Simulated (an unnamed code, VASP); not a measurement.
## Two plane-wave programs on I

The input INCAR:

```
SYSTEM = I
PREC = Accurate
ENCUT = 520
EDIFF = 1E-6
ISMEAR = 1
SIGMA = 0.01
LREAL = .False.
LASPH = .True.
NELM = 100
ALGO = Normal
ISIF = 2
LWAVE = .False.
LCHARG = .False.
NBANDS = 22
```

Contents of KPOINTS:

```
regular mesh
0
Gamma
  9 9 4
  0 0 0
```

POSCAR

```
I
1.0
    3.5886574692     -2.1413150360      0.0000000000
    3.5886574692      2.1413150360      0.0000000000
    0.0000000000      0.0000000000      9.6272130010
I
4
Direct
    0.8254264989      0.1745735011      0.1231842597
    0.6745735011      0.3254264989      0.6231842597
    0.1745735011      0.8254264989      0.8768157403
    0.3254264989      0.6745735011      0.3768157403
```

Input for the unnamed code:

```yaml
crystal:
  lattice:
    - [3.5886574692, -2.141315036, 0.0]
    - [3.5886574692, 2.141315036, 0.0]
    - [0.0, 0.0, 9.627213001]
  atoms:
    - { symbol: I, position: [0.8254264989, 0.1745735011, 0.1231842597] }
    - { symbol: I, position: [0.6745735011, 0.3254264989, 0.6231842597] }
    - { symbol: I, position: [0.1745735011, 0.8254264989, 0.8768157403] }
    - { symbol: I, position: [0.3254264989, 0.6745735011, 0.3768157403] }
hamiltonian:
  xc: lda
  pseudopotentials:
    kind: paw
    paw:
      I: "pseudopotentials/I.paw"
basis:
  ecutwfc: 420
  fft_grid_basis: typed
kpoints:
  mp_grid: { grid: [9, 9, 4], shift: [0, 0, 0] }
magnetization:
  spin_polarized: false
scf:
  occupations: { method: cold, width: 0.01 }
  lower_state_search: "off"
output:
  stress: true
  write_density: true
  write_potential: true
  elf: true
  volumetric_format: npy
```

Alike in both runs: task single point; functional LDA; k mesh 9 × 9 × 4; no spin polarisation.

```csv
,VASP,unnamed code
version,VASP 6.6.1,unnamed code
potentials or method,"VASP PAW LDA potentials, release 64 (I)","plane waves (420 eV) with PAW, scalar-relativistic"
plane-wave cutoff (eV),520,420
occupations,"methfessel-paxton of order 1, width 0.01 eV","cold, width 0.01 eV"
valence electrons in the cell,28,68
```

The unnamed code gave:

```
gap on the k mesh at the Fermi level (eV)                     : 0.62
pressure (GPa)                                                : 0.0
traceless stress, the component that is largest in VASP (GPa) : -0.12
```

Estimate VASP's values.

gap on the k mesh at the Fermi level (eV): 0.63; pressure (GPa): 0.0; traceless stress, the component that is largest in VASP (GPa): -0.11.

The unnamed code warns that its potentials were made for another functional, while VASP's fit it. LDA's correlation is that of Perdew and Zunger in VASP and of Perdew and Wang (1992) in the unnamed code. VASP's potentials hold 28 valence electrons a cell and the unnamed code's 68, so a difference there can come from the potentials and not from the codes.

Neither program's run includes spin-orbit coupling.

Time and hardware:

|  | unnamed code | VASP |
| --- | --- | --- |
| wall time | 14 s | not given |
| run on | 2 threads | 1 core |
| processor | Arm Neoverse V2 | Intel Xeon Platinum 8375C (Ice Lake) |
| launch command | `dft run input.yaml --threads 2 --pin off --max-ram 5120MiB --backend cpu --events-out ev --progress --plain --runs-dir out` | `mpirun -np 1 vasp_std > vasp.out` |

Each run was timed once on a host shared with other jobs, which can slow it. A run may also have computed things that aren't shown. The unnamed code was a development build.
